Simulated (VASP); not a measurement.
Here is a VASP 6.6.1 calculation.

File INCAR:

```
PREC = Accurate
ENCUT = 600
EDIFF = 1E-6
ISMEAR = -1
SIGMA = 0.1
LREAL = F
LASPH = T
NELM = 200
ALGO = Normal
ISIF = 2
LWAVE = F
LCHARG = F
ISPIN = 2
MAGMOM = 2.5
LORBIT = 11
LMAXMIX = 4
GGA = PE
NBANDS = 14
GGA_COMPAT = F
```

File KPOINTS:

```
regular mesh
0
Gamma
  8 8 8
```

POSCAR

```
Fe
1.0
   -1.4290108122      1.4290108122      1.4290108122
    1.4290108122     -1.4290108122      1.4290108122
    1.4290108122      1.4290108122     -1.4290108122
Fe
1
Direct
    0.0000000000      0.0000000000      0.0000000000
```

Potentials or basis: VASP PAW PBE potentials, release 64 (Fe).

Run with:

```bash
$ cat potpaw_PBE.64/Fe/POTCAR > POTCAR
$ mpirun -np 1 vasp_std > vasp.out
```

(1) Predict the site moments.

(2) What does it give for the pressure?

(3) Predict the net moment.

## Answers

(1) Fe +2.28 μB.

(2) -3.7 GPa.

(3) 2.27 μB per cell.

Caveat: the k points lie up to 0.39 Å⁻¹ apart.

The PBE single point behind this took 9 s of wall time on one MPI rank of Intel Xeon 8481C. The host was shared with other jobs, which can slow a run.
